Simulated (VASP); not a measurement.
# CdTe (Imm2) in VASP: a series of runs, part 2 of 2

VASP 6.6.1.

### Step 3. Single point, PBEsol (atoms displaced along a vibrational mode, the cell strained)

Contents of INCAR:

```
SYSTEM = CdTe
  PREC = Accurate
  ENCUT = 500
  EDIFF = 1E-6
  ISMEAR = 0
  SIGMA = 0.05
  LREAL = .False.
  LASPH = .True.
  NELM = 120
  ALGO = Normal
  ISIF = 2
  LWAVE = .False.
  LCHARG = .False.
  GGA = PS
  NBANDS = 16
  GGA_COMPAT = .False.
```

Contents of KPOINTS:

```
regular mesh
0
Gamma
  8 8 8
  0 0 0
```

Contents of POSCAR:

```
CdTe
1.0
    0.0000000000      3.1906193747      3.1906193747
    3.1906193747      0.0000000000      3.1906193747
    3.1906193747      3.1906193747      0.0000000000
Cd Te
1 1
Direct
   -0.0054240503      0.0054240503     -0.0054240503
    0.7547785203      0.7452214797      0.7547785203
```

Potentials or basis: VASP PAW PBE potentials, release 64 (Cd, Te).

Launch:

```sh
$ cat potpaw_PBE.64/Cd/POTCAR potpaw_PBE.64/Te/POTCAR > POTCAR
$ mpirun -np 1 vasp_std > vasp.out
```

OUTCAR:

```text
SYSTEM = CdTe
   PREC = Accurate
   ENCUT = 500
   EDIFF = 1E-6
   ISMEAR = 0
   LREAL = .False.
   LASPH = .True.
   NELM = 120
   ISIF = 2
   GGA = PS

 ion  position               nearest neighbor table
   1  0.995  0.005  0.995-   2 2.73   2 2.73   2 2.80   2 2.80
   2  0.755  0.745  0.755-   1 2.73   1 2.73   1 2.80   1 2.80

  LATTYP: Found a face centered cubic cell.
 ALAT       =     6.3812387494

  Lattice vectors:

 A1 = (   0.0000000000,   3.1906193747,   3.1906193747)
 A2 = (   3.1906193747,   0.0000000000,   3.1906193747)
 A3 = (   3.1906193747,   3.1906193747,   0.0000000000)

Analysis of symmetry for initial positions (statically):
=====================================================================
 Subroutine PRICEL returns:
 Original cell was already a primitive cell.

 Routine SETGRP: Setting up the symmetry group for a
 face centered cubic supercell.

 Subroutine GETGRP returns: Found  4 space group operations
 (whereof  4 operations were pure point group operations)
 out of a pool of 48 trial point group operations.

[... 157 lines left out ...]
  ext. energy  EPLUGINS =         0.00000000
  ---------------------------------------------------
  free energy    TOTEN  =        -5.45093743 eV

  energy without entropy =       -5.45093743  energy(sigma->0) =       -5.45093743

 E-fermi :   2.9085     XC(G=0):  -8.9895

 val. band max:        2.6930871603   @ k =   0.0000   0.0000   0.0000
 cond. band min:       3.4522869733   @ k =   0.0000   0.0000   0.0000
 fundamental gap:      0.7591998130
 Fermi energy:         2.9084839227

 k-point     1 :       0.0000    0.0000    0.0000
  band No.  band energies     occupation
      1      -8.8509      2.00000
      2      -5.8231      2.00000
      3      -5.7882      2.00000
      4      -5.7558      2.00000
      5      -5.4883      2.00000
      6      -5.4857      2.00000
[... 433 lines left out ...]
      3      -5.7112      2.00000
      4      -5.4895      2.00000
      5      -5.4773      2.00000
      6      -5.1442      2.00000
[... 8 lines left out ...]
     15      11.6349      0.00000
     16      12.9913      0.00000

 [... further k-points ...]
[... 5 lines left out ...]
  --------------------------------------------------------------------------------------
  -------------------------------------------------------------------------------------
  Total        1.0770230      1.0386743      1.0770230      0.0000000      0.0000000      0.5037794
  in kB       26.5632097     25.6173958     26.5632097      0.0000000      0.0000000     12.4249877
  external PRESSURE =      26.2479384 kB  Pullay stress =       0.0000000 kB

 VOLUME and BASIS-vectors are now :
 -----------------------------------------------------------------------------
  energy-cutoff  :      500.00
  volume of cell :       64.96
      direct lattice vectors                 reciprocal lattice vectors
     0.000000000  3.190619375  3.190619375    -0.156709385  0.156709385  0.156709385
     3.190619375  0.000000000  3.190619375     0.156709385 -0.156709385  0.156709385
     3.190619375  3.190619375  0.000000000     0.156709385  0.156709385 -0.156709385

 POSITION                                       TOTAL-FORCE (eV/Angst)
 -----------------------------------------------------------------------------------
      3.19062      6.34663      3.19062        -0.000000      0.346147     -0.000000
      4.78593      4.81642      4.78593         0.000000     -0.346147      0.000000
 -----------------------------------------------------------------------------------
    total drift:                               -0.000000     -0.000219     -0.000000

  FREE ENERGIE OF THE ION-ELECTRON SYSTEM (eV)
  ---------------------------------------------------
  free  energy   TOTEN  =        -5.4509374310 eV

  energy  without entropy=       -5.4509374310  energy(sigma->0) =       -5.45093743
```

Wall time 33 s (1 thread of Intel Xeon 6975P-C (Granite Rapids), shared host); peak memory 0.26 GiB.

What came out:

| Item | Value |
| --- | --- |
| Free energy | -5.4509 eV |
| Pressure | 2.6 GPa |
| Largest force | 0.346 eV/Å |
| Band gap on the k mesh | 0.76 eV |

Forces on the atoms (eV/Å):
```
Cd   0.000  0.346  0.000
Te   0.000 -0.346  0.000
```

Caveat: the cell differs from its parent crystal (atoms displaced along a vibrational mode, the cell strained); the PAW data sets were made with another functional, which shifts forces and pressure a little; spin-orbit coupling is left out, which moves the levels of the heavy elements.

### Step 4. Single point, PBEsol (atoms displaced along a vibrational mode, the cell strained)

Contents of INCAR:

```
SYSTEM = CdTe
ALGO = Normal ; EDIFF = 1E-6
ENCUT = 500 ; GGA = PS
GGA_COMPAT = .False. ; ISIF = 2
ISMEAR = 0 ; LASPH = .True.
LCHARG = .False. ; LREAL = .False.
LWAVE = .False. ; NBANDS = 16
NELM = 120 ; PREC = Accurate
SIGMA = 0.05
```

Contents of KPOINTS:

```
k-points
0
Gamma
  8 8 8
  0 0 0
```

Contents of POSCAR:

```
CdTe
1.0
    0.0000000000      3.2178757591      3.2178757591
    3.2178757591      0.0000000000      3.2178757591
    3.2178757591      3.2178757591      0.0000000000
Cd Te
1 1
Direct
   -0.0081360755      0.0081360755     -0.0081360755
    0.7571677805      0.7428322195      0.7571677805
```

Launch:

```sh
$ cat potpaw_PBE.64/Cd/POTCAR potpaw_PBE.64/Te/POTCAR > POTCAR
$ mpirun -np 1 vasp_std > vasp.out
```

Wall time 32 s (1 thread of Intel Xeon 6975P-C (Granite Rapids), shared host); peak memory 0.27 GiB.

Results (log left out):

```
Free energy            : -5.4585 eV
Pressure               : 1.4 GPa
Largest force          : 0.478 eV/Å
Band gap on the k mesh : 0.67 eV
```

Forces on the atoms (eV/Å):
```
Cd   0.000  0.478  0.000
Te   0.000 -0.478  0.000
```

Stress tensor (GPa, compression positive):
```
1.49 0.00 1.61
0.00 1.31 0.00
1.61 0.00 1.49
```

Levels at points of the mesh, in eV from the valence-band top:
```
           k point  band 5  band 6  band 7  band 8  band 9  band 10  band 11  band 12  band 13  band 14
(0.00, 0.00, 0.00)   -8.13   -8.12   -0.16   -0.06    0.00     0.67     4.42     4.46     4.55     7.25
(0.50, 0.00, 0.00)   -8.11   -7.75   -4.55   -0.97   -0.76     1.60     4.83     5.19     6.82     8.55
(0.00, 0.50, 0.00)   -8.12   -7.77   -4.77   -1.00   -0.79     1.77     4.92     5.28     6.92     8.50
(0.50, 0.50, 0.00)   -8.09   -7.62   -4.53   -2.02   -2.01     2.37     2.52     8.76     9.11     9.13
(0.50, 0.00, 0.50)   -8.10   -7.62   -4.51   -2.07   -1.99     2.27     2.62     8.76     8.98     9.26
```

Caveat: the cell differs from its parent crystal (atoms displaced along a vibrational mode, the cell strained); the PAW data sets were made with another functional, which shifts forces and pressure a little; spin-orbit coupling is left out, which moves the levels of the heavy elements.

### Step 5. Single point, PBEsol (atoms displaced along a vibrational mode, the cell strained)

Contents of INCAR:

```
SYSTEM = CdTe
ALGO = Normal ; EDIFF = 1E-6
ENCUT = 500 ; GGA = PS
GGA_COMPAT = .FALSE. ; ISIF = 2
ISMEAR = 0 ; LASPH = .TRUE.
LCHARG = .FALSE. ; LREAL = .FALSE.
LWAVE = .FALSE. ; NBANDS = 16
NELM = 120 ; PREC = Accurate
SIGMA = 0.05
```

Contents of KPOINTS:

```
k-points
0
G
  8 8 8
  0 0 0
```

Contents of POSCAR:

```
CdTe
1.0
    0.0000000000      3.2178757591      3.2178757591
    3.2178757591      0.0000000000      3.2178757591
    3.2178757591      3.2178757591      0.0000000000
Cd Te
1 1
Direct
   -0.0027120252      0.0027120252     -0.0027120252
    0.7523892602      0.7476107398      0.7523892602
```

Launch:

```sh
$ cat potpaw_PBE.64/Cd/POTCAR potpaw_PBE.64/Te/POTCAR > POTCAR
$ mpirun -np 1 vasp_std > vasp.out
```

Wall time 38 s (1 thread of Intel Xeon 6975P-C (Granite Rapids), shared host); peak memory 0.27 GiB.

The run converged. Its results:

```yaml
Free_energy: -5.4795 eV
Pressure: 1.3 GPa
Largest_force: 0.160 eV/Å
Band_gap_on_the_k_mesh: 0.70 eV
```

Forces on the atoms (eV/Å):
```
Cd   0.000  0.160  0.000
Te   0.000 -0.160  0.000
```

Stress tensor (GPa, compression positive):
```
1.29 0.00 0.53
0.00 1.27 0.00
0.53 0.00 1.29
```

Levels at points of the mesh, in eV from the valence-band top:
| k point | band 5 | band 6 | band 7 | band 8 | band 9 | band 10 | band 11 | band 12 | band 13 | band 14 |
| --- | --- | --- | --- | --- | --- | --- | --- | --- | --- | --- |
| (0.00, 0.00, 0.00) | -8.08 | -8.08 | -0.05 | -0.02 | 0.00 | 0.70 | 4.48 | 4.50 | 4.53 | 7.30 |
| (0.50, 0.00, 0.00) | -8.06 | -7.71 | -4.58 | -0.87 | -0.80 | 1.70 | 5.02 | 5.14 | 6.90 | 8.59 |
| (0.00, 0.50, 0.00) | -8.07 | -7.72 | -4.66 | -0.88 | -0.81 | 1.76 | 5.05 | 5.17 | 6.93 | 8.57 |
| (0.50, 0.50, 0.00) | -8.04 | -7.57 | -4.48 | -1.98 | -1.98 | 2.42 | 2.57 | 8.81 | 9.15 | 9.16 |
| (0.50, 0.00, 0.50) | -8.04 | -7.57 | -4.48 | -2.00 | -1.97 | 2.40 | 2.58 | 8.81 | 9.11 | 9.20 |

Caveat: the cell differs from its parent crystal (atoms displaced along a vibrational mode, the cell strained); the PAW data sets were made with another functional, which shifts forces and pressure a little; spin-orbit coupling is left out, which moves the levels of the heavy elements.

### Step 6. Single point, PBEsol (atoms displaced along a vibrational mode, the cell strained)

Contents of INCAR:

```
SYSTEM = CdTe
PREC = Accurate
ENCUT = 500
EDIFF = 1E-6
ISMEAR = 0
SIGMA = 0.05
LREAL = .False.
LASPH = .True.
NELM = 120
ALGO = Normal
ISIF = 2
LWAVE = .False.
LCHARG = .False.
GGA = PS
NBANDS = 16
GGA_COMPAT = .False.
```

Contents of KPOINTS:

```
Automatic mesh
0
Gamma
  8 8 8
  0 0 0
```

Contents of POSCAR:

```
CdTe
1.0
    0.0000000000      3.2178757591      3.2178757591
    3.2178757591      0.0000000000      3.2178757591
    3.2178757591      3.2178757591      0.0000000000
Cd Te
1 1
Direct
   -0.0054240503      0.0054240503     -0.0054240503
    0.7547785203      0.7452214797      0.7547785203
```

Potentials or basis: VASP PAW PBE potentials, release 64 (Cd, Te).

Launch:

```sh
$ cat potpaw_PBE.64/Cd/POTCAR potpaw_PBE.64/Te/POTCAR > POTCAR
$ mpirun -np 1 vasp_std > vasp.out
```

Wall time 37 s (1 thread of Intel Xeon 6975P-C (Granite Rapids), shared host); peak memory 0.27 GiB.

The run converged. Its results:

* Free energy: -5.4716 eV
* Pressure: 1.3 GPa
* Largest force: 0.320 eV/Å
* Band gap on the k mesh: 0.68 eV

Forces in eV/Å, atoms in the order of the input:
```
Cd   0.000  0.320  0.000
Te   0.000 -0.320  0.000
```

Stress tensor (GPa, compression positive):
```
1.37 0.00 1.07
0.00 1.28 0.00
1.07 0.00 1.37
```

Levels at points of the mesh, in eV from the valence-band top:
| k point | band 6 | band 7 | band 8 | band 9 | band 10 | band 11 | band 12 | band 13 |
| --- | --- | --- | --- | --- | --- | --- | --- | --- |
| (0.00, 0.00, 0.00) | -8.10 | -0.11 | -0.04 | 0.00 | 0.68 | 4.45 | 4.48 | 4.54 |
| (0.50, 0.00, 0.00) | -7.73 | -4.57 | -0.92 | -0.78 | 1.65 | 4.93 | 5.17 | 6.86 |
| (0.00, 0.50, 0.00) | -7.75 | -4.72 | -0.94 | -0.80 | 1.76 | 4.98 | 5.22 | 6.93 |
| (0.50, 0.50, 0.00) | -7.60 | -4.50 | -2.01 | -2.00 | 2.39 | 2.54 | 8.79 | 9.13 |
| (0.50, 0.00, 0.50) | -7.59 | -4.49 | -2.04 | -1.98 | 2.34 | 2.60 | 8.79 | 9.04 |

Caveat: the cell differs from its parent crystal (atoms displaced along a vibrational mode, the cell strained); the PAW data sets were made with another functional, which shifts forces and pressure a little; spin-orbit coupling is left out, which moves the levels of the heavy elements.

### Step 7. The runs side by side

```csv
cell,gap on the mesh (eV),pressure (GPa),largest force (eV/Å)
"a = 4.512 Å, angles 60.0°, 2 atoms, atomic positions A",0.78,2.6,0.17
"a = 4.512 Å, angles 60.0°, 2 atoms, atomic positions B",0.76,2.6,0.35
"a = 4.551 Å, angles 60.0°, 2 atoms, atomic positions C",0.67,1.4,0.48
"a = 4.551 Å, angles 60.0°, 2 atoms, atomic positions A",0.70,1.3,0.16
"a = 4.551 Å, angles 60.0°, 2 atoms, atomic positions B",0.68,1.3,0.32
```

Alike in all rows: task single point; level PBEsol; potentials or basis VASP PAW PBE potentials, release 64 (Cd, Te); no spin polarisation; k mesh 8 × 8 × 8; cutoff (eV) 500; smearing gaussian 0.05 eV.

Caveats: the PAW data sets were made with another functional, which shifts forces and pressure a little; spin-orbit coupling is left out, which moves the levels of the heavy elements.

Absolute energies hang on the potentials; compare differences alone.
